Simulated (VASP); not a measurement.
# BN (R3m) in VASP: further runs

BN is run at these levels: PBEsol; tasks: single point.

All numbers are computed with VASP 6.6.1; they aren't measurements. Logs are shortened: lines on timing, memory, paths and dates and some standing lists are left out, and cuts for length are marked.

## Step 1: The cell of the first run

The structure is trigonal, space group R3m (No. 160). Conventional cell: a = 2.511 Å, b = 2.511 Å, c = 6.300 Å, α = 90.00°, β = 90.00°, γ = 120.00°. B (site symmetry 3m) has 4 N at 1.54 to 1.57 Å within 2.1 Å. N (site symmetry 3m) has 4 B at 1.54 to 1.57 Å within 2.1 Å.

## Step 2: Single point, PBEsol (strained cell)

INCAR

```
PREC = Accurate
ENCUT = 600
EDIFF = 1E-6
ISMEAR = 0
SIGMA = 0.02
LREAL = F
LASPH = T
NELM = 120
ALGO = Normal
ISIF = 2
LWAVE = F
LCHARG = F
GGA = PS
NBANDS = 11
GGA_COMPAT = F
```

KPOINTS

```
regular mesh
0
Gamma
  9 9 9
```

POSCAR

```
BN
1.0
    0.0288407758      1.8043510368      1.8043510368
    1.8043510368      0.0288407758      1.8043510368
    1.8043510368      1.8043510368      0.0288407758
B N
1 1
Direct
    0.0002206785      0.0002206785      0.0002206785
    0.2497793215      0.2497793215      0.2497793215
```

Potentials or basis: VASP PAW PBE potentials, release 64 (B, N).

Command:

```
$ cat potpaw_PBE.64/B/POTCAR potpaw_PBE.64/N/POTCAR > POTCAR
$ mpirun -np 1 vasp_std > vasp.out
```

OUTCAR:

```text
PREC = Accurate
   ENCUT = 600
   EDIFF = 1E-6
   ISMEAR = 0
   LREAL = F
   LASPH = T
   NELM = 120
   ISIF = 2
   GGA = PS

 ion  position               nearest neighbor table
   1  0.000  0.000  0.000-   2 1.54   2 1.54   2 1.54   2 1.57
   2  0.250  0.250  0.250-   1 1.54   1 1.54   1 1.54   1 1.57

  LATTYP: Found a trigonal (rhomboedric) cell.
 ALAT       =     2.5519006874
 COS(alpha) =     0.5159181103

  Lattice vectors:

 A1 = (   0.0288407758,   1.8043510368,   1.8043510368)
 A2 = (   1.8043510368,   0.0288407758,   1.8043510368)
 A3 = (   1.8043510368,   1.8043510368,   0.0288407758)

Analysis of symmetry for initial positions (statically):
=====================================================================
 Subroutine PRICEL returns:
 Original cell was already a primitive cell.

 Routine SETGRP: Setting up the symmetry group for a
 trigonal (rhombohedral) supercell.

 Subroutine GETGRP returns: Found  6 space group operations
 (whereof  6 operations were pure point group operations)
 out of a pool of 12 trial point group operations.

The static configuration has the point symmetry C_3v.

Analysis of symmetry for dynamics (positions and initial velocities):
=====================================================================
 Subroutine PRICEL returns:
 Original cell was already a primitive cell.

 Routine SETGRP: Setting up the symmetry group for a
 trigonal (rhombohedral) supercell.

 Subroutine GETGRP returns: Found  6 space group operations
 (whereof  6 operations were pure point group operations)
 out of a pool of 12 trial point group operations.

The dynamic configuration has the point symmetry C_3v.

 Subroutine INISYM returns: Found  6 space group operations
 (whereof  6 operations are pure point group operations),
 and found     1 'primitive' translations

----------------------------------------------------------------------------------------

                                     Primitive cell

  volume of cell :      11.4671

  direct lattice vectors                    reciprocal lattice vectors
     0.028840776  1.804351037  1.804351037    -0.283841965  0.279376408  0.279376408
     1.804351037  0.028840776  1.804351037     0.279376408 -0.283841965  0.279376408
     1.804351037  1.804351037  0.028840776     0.279376408  0.279376408 -0.283841965

  length of vectors
     2.551900687  2.551900687  2.551900687     0.486485987  0.486485987  0.486485987

  position of ions in fractional coordinates (direct lattice)
     0.000220678  0.000220678  0.000220678
     0.249779322  0.249779322  0.249779322

  ion indices of the primitive-cell ions
   primitive index   ion index
                 1           1
                 2           2

----------------------------------------------------------------------------------------

 KPOINTS: regular mesh

Automatic generation of k-mesh.
 Grid dimensions read from file:
 generate k-points for:    9    9    9

 Generating k-lattice:

  Cartesian coordinates                     Fractional coordinates (reciprocal lattice)
    -0.031537996  0.031041823  0.031041823     0.111111111  0.000000000  0.000000000
     0.031041823 -0.031537996  0.031041823     0.000000000  0.111111111  0.000000000
     0.031041823  0.031041823 -0.031537996     0.000000000  0.000000000  0.111111111

  Length of vectors
     0.054053999  0.054053999  0.054053999

  Shift w.r.t. Gamma in fractional coordinates (k-lattice)
     0.000000000  0.000000000  0.000000000

 Subroutine IBZKPT returns following result:
 ===========================================

 Found     85 irreducible k-points:

 Following reciprocal coordinates:
            Coordinates               Weight
  0.000000  0.000000  0.000000      1.000000
  0.111111  0.000000  0.000000      6.000000
  0.222222  0.000000  0.000000      6.000000
  0.333333  0.000000  0.000000      6.000000
  0.444444  0.000000  0.000000      6.000000
  0.111111  0.111111  0.000000      6.000000
[... 16 lines left out ...]
 -0.333333  0.333333  0.000000      6.000000
  0.444444  0.444444 -0.000000      6.000000
 [... further k-points ...]
   k-points           NKPTS =     85   k-points in BZ     NKDIM =     85   number of bands    NBANDS=     11
   number of dos      NEDOS =    301   number of ions     NIONS =      2
   total plane-waves  NPLWV =   8000
   dimension x,y,z NGX =    20 NGY =   20 NGZ =   20
   dimension x,y,z NGXF=    40 NGYF=   40 NGZF=   40
   ions per type =               1   1
   NGX,Y,Z   is equivalent  to a cutoff of  13.03, 13.03, 13.03 a.u.
   NGXF,Y,Z  is equivalent  to a cutoff of  26.06, 26.06, 26.06 a.u.
 SYSTEM =  unknown system
   PREC   = accura    normal or accurate (medium, high low for compatibility)
   ISTART =      0    job   : 0-new  1-cont  2-samecut
   ICHARG =      2    charge: 1-file 2-atom 10-const
   ISPIN  =      1    spin polarized calculation?
   LNONCOLLINEAR =      F non collinear calculations
   LSORBIT =      F    spin-orbit coupling
   LASPH  =      T    aspherical Exc in radial PAW
   ENCUT  =  600.0 eV  44.10 Ry    6.64 a.u.   5.10  5.10  5.10*2*pi/ulx,y,z
   NELM   =    120;   NELMIN=  2; NELMDL= -5     # of ELM steps
   EDIFF  = 0.1E-05   stopping-criterion for ELM
   LREAL  =      F    real-space projection
   EDIFFG = 0.1E-04   stopping-criterion for IOM
   NSW    =      0    number of steps for IOM
   IBRION =     -1    ionic relax: 0-MD 1-quasi-New 2-CG
   NFREE  =      0    steps in history (QN), initial steepest desc. (CG)
   ISIF   =      2    stress and relaxation
   ISYM   =      2    0-nonsym 1-usesym 2-fastsym
   POTIM  = 0.5000    time-step for ionic-motion
   TEBEG  =    0.0;   TEEND  =   0.0 temperature during run
   PSTRESS=    0.0 pullay stress
   NELECT =       8.0000    total number of electrons
   NUPDOWN=      -1.0000    fix difference up-down
   EMIN   =  10.00;   EMAX   =-10.00  energy-range for DOS
   EFERMI =   0.00;   METHOD = LEGACY
   ISMEAR =     0;   SIGMA  =   0.02  broadening in eV -4-tet -1-fermi 0-gaus
   EFERMI_NEDOS =   21; number of points for ismear=-14 and -15
   IALGO  =     38    algorithm
   IMIX   =      4    mixing-type and parameters
     AMIX     =   0.40;   BMIX     =  1.00
     AMIX_MAG =   1.60;   BMIX_MAG =  1.00
  volume/ion in A,a.u.               =       5.73        38.69
  Fermi-wavevector in a.u.,A,eV,Ry     =   1.451956  2.743798 28.683462  2.108175
  Thomas-Fermi vector in A             =   2.569393
   LORBIT       =      0    0 simple, 1 ext, 2 COOP (PROOUT), +10 PAW based schemes
   GGA     = PS    functional components
   LHFCALC =     F    Hartree Fock is set to
   AEXX    =    0.0000 exact exchange contribution
   IVDW    =     0    specifies the selected vdW correction
   LEPSILON=     F    determine dielectric tensor
   LRPA    =     F    only Hartree local field effects (RPA)
 non-spin polarized calculation
 Gauss-broadening in eV      SIGMA  =   0.02
  energy-cutoff  :      600.00
  volume of cell :       11.47
 maximum number of plane-waves:       390
   NGX = 11   NGY = 11   NGZ = 11

 number of electron       7.9999998 magnetization

 Free energy of the ion-electron system (eV)
  ---------------------------------------------------
  ext. energy  EPLUGINS =         0.00000000
  ---------------------------------------------------
  free energy    TOTEN  =       -18.32915173 eV

  energy without entropy =      -18.32915173  energy(sigma->0) =      -18.32915173

 E-fermi :   7.9767     XC(G=0): -13.1607

 val. band max:        7.7845776363   @ k =   0.0000   0.0000   0.0000
 cond. band min:      12.1850563509   @ k =   0.4444   0.4444  -0.0000
 fundamental gap:      4.4004787146
 Fermi energy:         7.9766819497

 k-point     1 :       0.0000    0.0000    0.0000
  band No.  band energies     occupation
      1     -12.8644      2.00000
      2       7.6208      2.00000
      3       7.7846      2.00000
      4       7.7846      2.00000
      5      16.0825      0.00000
      6      16.8442      0.00000
      7      16.8442      0.00000
      8      18.6196      0.00000
      9      32.7946      0.00000
     10      35.7921      0.00000
     11      35.7922      0.00000

 k-point     2 :       0.1111    0.0000    0.0000
  band No.  band energies     occupation
      1     -12.5522      2.00000
      2       6.2196      2.00000
      3       7.3179      2.00000
      4       7.4461      2.00000
      5      16.4986      0.00000
      6      17.2006      0.00000
      7      17.3309      0.00000
      8      19.6036      0.00000
      9      32.1628      0.00000
     10      32.6438      0.00000
     11      32.9014      0.00000

 k-point     3 :       0.2222    0.0000    0.0000
  band No.  band energies     occupation
      1     -11.6354      2.00000
      2       3.0300      2.00000
      3       6.6428      2.00000
      4       6.7321      2.00000
      5      17.1833      0.00000
      6      17.8943      0.00000
      7      18.2197      0.00000
      8      21.3639      0.00000
      9      30.9295      0.00000
     10      31.4720      0.00000
     11      31.6467      0.00000

 k-point     4 :       0.3333    0.0000    0.0000
  band No.  band energies     occupation
      1     -10.2085      2.00000
      2      -0.3045      2.00000
      3       6.0353      2.00000
      4       6.0800      2.00000
      5      17.6466      0.00000
      6      18.3515      0.00000
      7      18.6584      0.00000
      8      22.5527      0.00000
      9      30.9290      0.00000
     10      31.9246      0.00000
     11      32.6480      0.00000

 k-point     5 :       0.4444    0.0000    0.0000
  band No.  band energies     occupation
      1      -8.6926      2.00000
      2      -2.8565      2.00000
      3       5.6991      2.00000
      4       5.7151      2.00000
      5      17.8467      0.00000
      6      18.4344      0.00000
      7      18.6675      0.00000
      8      23.0573      0.00000
      9      31.2039      0.00000
     10      33.9336      0.00000
     11      34.9068      0.00000
[... 211 lines left out ...]
 k-point    21 :       0.4444    0.3333   -0.0000
  band No.  band energies     occupation
      1      -8.2107      2.00000
      2       0.0546      2.00000
      3       2.5267      2.00000
      4       3.0694      2.00000
      5      13.3750      0.00000
      6      18.2834      0.00000
      7      24.1431      0.00000
      8      24.5030      0.00000
      9      28.1567      0.00000
     10      35.1548      0.00000
     11      39.8799      0.00000

 k-point    22 :      -0.4444    0.3333    0.0000
  band No.  band energies     occupation
      1      -7.1472      2.00000
      2      -0.9128      2.00000
      3       0.7742      2.00000
      4       3.2862      2.00000
      5      14.2104      0.00000
      6      20.3628      0.00000
      7      23.7430      0.00000
      8      24.5363      0.00000
      9      27.4288      0.00000
     10      34.6970      0.00000
     11      36.2279      0.00000

 k-point    23 :      -0.3333    0.3333    0.0000
  band No.  band energies     occupation
      1      -7.1961      2.00000
      2      -0.9556      2.00000
      3       0.1341      2.00000
      4       4.0021      2.00000
      5      15.3310      0.00000
      6      22.1747      0.00000
      7      22.7840      0.00000
      8      24.3176      0.00000
      9      26.0942      0.00000
     10      32.7139      0.00000
     11      35.0511      0.00000

 k-point    24 :       0.4444    0.4444   -0.0000
  band No.  band energies     occupation
      1      -7.4376      2.00000
      2      -0.9528      2.00000
      3       2.5926      2.00000
      4       2.9062      2.00000
      5      12.1851      0.00000
      6      17.1203      0.00000
      7      25.6573      0.00000
      8      25.7379      0.00000
      9      28.7109      0.00000
     10      35.5491      0.00000
     11      42.0921      0.00000

 [... further k-points ...]
[... 5 lines left out ...]
  --------------------------------------------------------------------------------------
  -------------------------------------------------------------------------------------
  Total        0.6715724      0.6715724      0.6715724     -0.5522930     -0.5522930     -0.5522930
  in kB       93.8315593     93.8315593     93.8315593    -77.1659346    -77.1659346    -77.1659346
  external PRESSURE =      93.8315593 kB  Pullay stress =       0.0000000 kB

 VOLUME and BASIS-vectors are now :
 -----------------------------------------------------------------------------
  energy-cutoff  :      600.00
  volume of cell :       11.47
      direct lattice vectors                 reciprocal lattice vectors
     0.028840776  1.804351037  1.804351037    -0.283841965  0.279376408  0.279376408
     1.804351037  0.028840776  1.804351037     0.279376408 -0.283841965  0.279376408
     1.804351037  1.804351037  0.028840776     0.279376408  0.279376408 -0.283841965

 POSITION                                       TOTAL-FORCE (eV/Angst)
 -----------------------------------------------------------------------------------
      0.00080      0.00080      0.00080         0.004730      0.004730      0.004730
      0.90858      0.90858      0.90858        -0.004730     -0.004730     -0.004730
 -----------------------------------------------------------------------------------
    total drift:                                0.000008      0.000008      0.000008

  FREE ENERGIE OF THE ION-ELECTRON SYSTEM (eV)
  ---------------------------------------------------
  free  energy   TOTEN  =       -18.3291517334 eV

  energy  without entropy=      -18.3291517334  energy(sigma->0) =      -18.32915173
```

Wall time 9.1 s (1 thread of AMD EPYC 7R43 (Zen 3), shared host); peak memory 0.09 GiB.

Results:

```
Free energy            : -18.3292 eV
Pressure               : 9.4 GPa
Largest force          : 0.008 eV/Å
Band gap on the k mesh : 4.40 eV (least direct gap 8.30 eV)
```

Forces on the atoms (eV/Å):
```
B    0.005  0.005  0.005
N   -0.005 -0.005 -0.005
```

Caveat: the cell differs from its parent crystal (strained cell); the cell stands under pressure; the PAW data sets were made with another functional, which shifts forces and pressure a little.

## Step 3: Single point, PBEsol (strained cell)

INCAR

```
ALGO = Normal ; EDIFF = 1E-6
ENCUT = 600 ; GGA = PS
GGA_COMPAT = False ; ISIF = 2
ISMEAR = 0 ; LASPH = True
LCHARG = True ; LELF = True
LREAL = False ; LVHAR = True
LWAVE = False ; NBANDS = 11
NELM = 120 ; PREC = Accurate
SIGMA = 0.02
```

KPOINTS

```
k-points
0
Gamma
  9 9 9
```

POSCAR

```
BN
1.0
   -0.0072101940      1.7683000670      1.7683000670
    1.7683000670     -0.0072101940      1.7683000670
    1.7683000670      1.7683000670     -0.0072101940
B N
1 1
Direct
   -0.0001062513     -0.0001062513     -0.0001062513
    0.2501062513      0.2501062513      0.2501062513
```

Potentials or basis: VASP PAW PBE potentials, release 64 (B, N).

Command:

```
$ cat potpaw_PBE.64/B/POTCAR potpaw_PBE.64/N/POTCAR > POTCAR
$ mpirun -np 1 vasp_std > vasp.out
```

Run time: 10 s. Hardware: 1 thread of AMD EPYC 7R43 (Zen 3), shared host; peak memory 0.09 GiB.

It converged, with:

```
Free energy            : -18.3070 eV
Pressure               : 22.6 GPa
Band gap on the k mesh : 4.47 eV (least direct gap 8.96 eV)
```

Forces in eV/Å, atoms in the order of the input:
```
B   -0.002 -0.002 -0.002
N    0.002  0.002  0.002
```

Stress tensor (GPa, compression positive):
```
22.55  2.10  2.10
 2.10 22.55  2.10
 2.10  2.10 22.55
```

Levels at points of the mesh, in eV from the valence-band top:
| k point | band 1 | band 2 | band 3 | band 4 | band 5 | band 6 | band 7 | band 8 |
| --- | --- | --- | --- | --- | --- | --- | --- | --- |
| (0.00, 0.00, 0.00) | -20.98 | -0.05 | -0.05 | 0.00 | 8.96 | 8.96 | 9.10 | 11.23 |

Caveat: the cell differs from its parent crystal (strained cell); the cell stands under pressure; the PAW data sets were made with another functional, which shifts forces and pressure a little.
